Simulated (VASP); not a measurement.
SnO:

```xyz
4
Lattice="3.8137 0.0000 0.0000 0.0000 3.8137 0.0000 0.0000 0.0000 4.8869" Properties=species:S:1:pos:R:3 pbc="T T T"
Sn    1.9068    0.0000    3.7367
Sn    0.0000    1.9068    1.1503
O     0.0000    0.0000    0.0000
O     1.9068    1.9068    0.0000
```

* Program: VASP 6.6.1
* Task: relaxation of cell and atoms
* Functional: BLYP
* Dispersion: D3(BJ)
* Potentials or basis: VASP PAW PBE potentials, release 64 (Sn_d, O)
* Cutoff: 600 eV
* k mesh: 7 × 7 × 6
* Occupations: fermi-dirac, width 0.05 eV
* Spin: no spin polarisation

At the start: pressure 3.7 GPa; volume 17.77 Å³/atom.

Where does the relaxation end?

Over 11 steps the energy falls by 10.5 meV/atom and the volume is 17.97 Å³/atom (+1.1 %); space group P4/nmm (No. 129, to 0.1 Å) before and after.

The path:
```
step  energy change (eV)  largest force (eV/Å)  pressure (GPa)  volume (Å³)
   1              0.0000                0.6890            3.74        71.08
   2             -0.0021                0.6531           -3.35        75.43
   3             -0.0365                0.0233           -0.10        73.22
   4             -0.0365                0.0098           -0.04        73.18
   5             -0.0383                0.0289           -0.07        73.16
   6             -0.0396                0.0963           -0.14        73.13
   7             -0.0407                0.0506           -0.24        72.91
   8             -0.0417                0.0504           -0.44        72.41
   9             -0.0422                0.0149           -0.12        72.01
  10             -0.0421                0.0062            0.08        71.78
  11             -0.0422                0.0041           -0.02        71.89
```

Final structure:
```yaml
crystal:
  lattice:
    - [3.87437, 0.00000, 0.00000]
    - [0.00000, 3.87437, 0.00000]
    - [0.00000, 0.00000, 4.78934]
  atoms:
    - { symbol: Sn, position: [0.50000, 0.00000, 0.75710] }
    - { symbol: Sn, position: [0.00000, 0.50000, 0.24290] }
    - { symbol: O, position: [0.00000, 0.00000, 0.00000] }
    - { symbol: O, position: [0.50000, 0.50000, 0.00000] }
```

Caveat: the PAW data sets were made with another functional, which shifts forces and pressure a little.

Timing: the BLYP+D3(BJ) cell relaxation behind this (4 atoms in its input) needed 5.8 min of wall time on one MPI rank of Intel Xeon 6975P-C (Granite Rapids). Launch command: `mpirun -np 1 vasp_std > vasp.out`. The host was shared, so the time is rough.
